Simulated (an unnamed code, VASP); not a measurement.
# One calculation of CsH, two programs

INCAR

```
SYSTEM = CsH
PREC = Accurate
ENCUT = 520
EDIFF = 1E-6
ISMEAR = -1
SIGMA = 0.02
LREAL = .FALSE.
LASPH = .TRUE.
NELM = 80
ALGO = Normal
ISIF = 2
LWAVE = .FALSE.
LCHARG = .FALSE.
GGA = PS
NBANDS = 18
```

KPOINTS

```
Automatic mesh
0
G
  7 5 7
  0 0 0
```

The input POSCAR:

```
CsH
1.0
   -3.1251543361      3.1251543361      0.0000000000
    0.0000000000      0.0000000000      6.2503086722
    3.1251543361      3.1251543361      0.0000000000
Cs H
2 2
Direct
    0.0000000000      0.0000000000      0.0000000000
    0.5000000000      0.5000000000      0.5000000000
    0.5000000000      0.0000000000      0.5000000000
    0.0000000000      0.5000000000      0.0000000000
```

Input for the unnamed code:

```yaml
crystal:
  lattice:
    - [-3.1251543361, 3.1251543361, 0.0]
    - [0.0, 0.0, 6.2503086722]
    - [3.1251543361, 3.1251543361, 0.0]
  atoms:
    - { symbol: Cs, position: [0.0, 0.0, 0.0] }
    - { symbol: Cs, position: [0.5, 0.5, 0.5] }
    - { symbol: H, position: [0.5, 0.0, 0.5] }
    - { symbol: H, position: [0.0, 0.5, 0.0] }
kpoints:
  mp_grid: { grid: [7, 5, 7] }
scf:
  occupations: { method: fermi_dirac, width: 0.02 }
hamiltonian:
  xc: pbesol
  pseudopotentials: { kind: all_electron, lapw: { basis_error: 0.001 } }
output:
  forces: true
  stress: true
  eigenvalues: true
```

Alike in both runs: task single point; functional PBEsol; k mesh 7 × 5 × 7; occupations fermi-dirac, width 0.02 eV; no spin polarisation.

|  | VASP | unnamed code |
| --- | --- | --- |
| version | VASP 6.6.1 | unnamed code |
| potentials or method | VASP PAW PBE potentials, release 64 (Cs_sv, H), cutoff 520 eV | all-electron LAPW, scalar-relativistic |

|  | VASP | unnamed code | unnamed code less VASP |
| --- | --- | --- | --- |
| gap on the k mesh at the Fermi level (eV) | 2.30 | 2.32 | +0.019 |
| pressure (GPa) | 0.0 | 0.0 | -0.03 |

VASP's potentials were made for PBE, not for PBEsol. The unnamed code ran all-electron here, and VASP with PAW potentials.

Spin-orbit coupling is off throughout.

Run times:

|  | unnamed code | VASP |
| --- | --- | --- |
| wall time | 2.5 s | not given |
| run on | 2 threads | 1 core |
| processor | Intel Xeon 6975P-C (Granite Rapids) | Intel Xeon Platinum 8275CL (Skylake/Cascade Lake) |
| launch command | `dft run input.yaml --threads 2 --pin off --max-ram 4096MiB --backend cpu --events-out ev --progress --plain --runs-dir out` | `mpirun -np 1 vasp_std > vasp.out` |

Each run was timed once on a host shared with other jobs, which can slow it. A run may also have computed things that aren't shown. The unnamed code was a development build. These times show the scale of the cost.
